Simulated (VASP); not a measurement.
Crystal: CdHgSe2.

```
Cd Hg Se
1.0
     4.36423    0.00000    0.00000
     0.00000    4.36423    0.00000
     0.00000    0.00000    6.15924
Cd Hg Se
1 1 2
Cartesian
  2.1821 2.1821 3.0796
  0.0000 0.0000 0.0000
  0.0000 2.1821 1.5583
  2.1821 0.0000 4.6009
```

```yaml
Program: VASP 6.6.1
Task: relaxation of cell and atoms
Functional: LDA
Potentials_or_basis: VASP PAW LDA potentials, release 64 (Cd, Hg, Se)
Cutoff: 500 eV
k_mesh: 4 × 4 × 3
Occupations: gaussian, width 0.02 eV
Spin: no spin polarisation
```

At the start: pressure -2.7 GPa; volume 29.33 Å³/atom.

Question: How do energy, volume and symmetry change on relaxing?

Answer: Over 8 steps the energy falls by 13.8 meV/atom and the volume is 27.80 Å³/atom (-5.2 %); space group P-4m2 (No. 115, to 0.1 Å) before and after.

Step by step:
```tsv
step	energy change (eV)	largest force (eV/Å)	pressure (GPa)	volume (Å³)
1	0.0000	0.0106	-2.71	117.31
2	-0.0478	0.0269	1.12	109.10
3	-0.0548	0.0215	0.00	111.15
4	-0.0548	0.0218	0.07	111.03
5	-0.0550	0.0125	-0.03	111.21
6	-0.0550	0.0057	-0.10	111.33
7	-0.0551	0.0007	-0.07	111.30
8	-0.0554	0.0199	-0.02	111.19
```

Final structure:
```
Cd Hg Se
1.0
     4.29990    0.00000    0.00000
     0.00000    4.29990    0.00000
     0.00000    0.00000    6.01355
Cd Hg Se
1 1 2
Direct
  0.50000 0.50000 0.50000
  0.00000 0.00000 0.00000
  0.00000 0.50000 0.25383
  0.50000 0.00000 0.74617
```

Time and hardware: the LDA cell relaxation behind this (4 atoms in its input) took 1.9 min (wall time) on one MPI rank of Intel Xeon 8481C. The command was `mpirun -np 1 vasp_std > vasp.out`. The host was shared with other jobs, which can slow a run.
